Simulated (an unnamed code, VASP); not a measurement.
**KBr in VASP and in the unnamed code**

The input POSCAR:

```
KBr
1.0
    0.0000000000      3.2925000000      3.2925000000
    3.2925000000      0.0000000000      3.2925000000
    3.2925000000      3.2925000000      0.0000000000
K Br
1 1
Direct
    0.0455580866      0.0455580866     -0.0455580866
    0.5000000000      0.5000000000      0.5000000000
```

INCAR.step1

```
SYSTEM = KBr
PREC     = Accurate       ! precision mode
ENCUT    = 520            ! plane-wave cutoff, eV
ISMEAR   = 0              ! smearing method
SIGMA    = 0.05           ! smearing width, eV
LREAL    = .FALSE.        ! projectors in reciprocal space
LASPH    = .TRUE.         ! aspherical terms in the spheres
NELM     = 100            ! most SCF steps
NBANDS   = 15             ! bands
GGA      = PE             ! functional
ALGO     = Normal         ! electronic algorithm
EDIFF    = 1E-4           ! SCF threshold, eV
LWAVE    = .TRUE.         ! write WAVECAR
LCHARG   = .FALSE.        ! write CHGCAR
```

The input INCAR.step2:

```
SYSTEM = KBr
PREC     = Accurate       ! precision mode
ENCUT    = 520            ! plane-wave cutoff, eV
EDIFF    = 1E-6           ! SCF threshold, eV
ISMEAR   = 0              ! smearing method
SIGMA    = 0.05           ! smearing width, eV
LREAL    = .FALSE.        ! projectors in reciprocal space
LASPH    = .TRUE.         ! aspherical terms in the spheres
NELM     = 100            ! most SCF steps
ALGO     = Normal         ! electronic algorithm
ISIF     = 2              ! what is computed and relaxed
LWAVE    = .FALSE.        ! write WAVECAR
LCHARG   = .FALSE.        ! write CHGCAR
METAGGA  = R2SCAN         ! meta-GGA
LMIXTAU  = .TRUE.       
NBANDS   = 15             ! bands
ISTART   = 1
```

The input KPOINTS:

```
Automatic mesh
0
G
  6 6 6
  0 0 0
```

Input for the unnamed code:

```yaml
crystal:
  lattice:
    - [0.0, 3.2925, 3.2925]
    - [3.2925, 0.0, 3.2925]
    - [3.2925, 3.2925, 0.0]
  atoms:
    - { symbol: K, position: [0.0455580866, 0.0455580866, -0.0455580866] }
    - { symbol: Br, position: [0.5, 0.5, 0.5] }
basis:
  ecutwfc: 500
kpoints:
  mp_grid: { grid: [6, 6, 6] }
hamiltonian:
  xc: r2scan
scf:
  occupations: { method: gaussian, width: 0.05 }
output:
  forces: true
  stress: true
  eigenvalues: true
```

Change from the starting cell: all K atoms moved -0.300 Å, as atom 1 towards its neighbour atom 2 (Br) at 3.292 Å.

Alike in both runs: task single point; functional r2SCAN; k mesh 6 × 6 × 6; occupations gaussian, width 0.05 eV; no spin polarisation.

|  | VASP | unnamed code |
| --- | --- | --- |
| version | VASP 6.6.1 | unnamed code |
| potentials or method | VASP PAW PBE potentials, release 64 (K_sv, Br) | scalar-relativistic, plane waves, PAW |
| plane-wave cutoff (eV) | 520 | 500 |
| valence electrons in the cell | 16 | 16 |

|  | VASP | unnamed code | unnamed code less VASP |
| --- | --- | --- | --- |
| gap on the k mesh at the Fermi level (eV) | 5.12 | 5.12 | -0.002 |
| least direct gap on the mesh (eV) | 5.12 | 5.12 | -0.002 |
| pressure (GPa) | 0.8 | 0.8 | -0.01 |
| traceless stress, the component that is largest in VASP (GPa) | 1.45 | 1.43 | -0.022 |
| rms of the force components (eV/Å) | 0.305 | 0.301 | -0.0041 |

VASP's potentials were made for PBE, not for r2SCAN. Atom by atom the forces differ by 0.004 eV/Å (rms over components).

How long it took:

|  | VASP | unnamed code |
| --- | --- | --- |
| wall time | not given | 7.1 s |
| run on | 1 core | 1 thread |
| processor | Intel Xeon Platinum 8375C (Ice Lake) | Arm Neoverse V1 |
| launch command | `mpirun -np 1 vasp_std > vasp.out` | `dft run input.yaml --threads 1 --pin off --max-ram 2560MiB --backend cpu --events-out ev --progress --plain --runs-dir out` |

Each time is that of a single run on a host shared with other jobs, which can slow it. A run may also have computed things that aren't shown. The unnamed code was a development build.
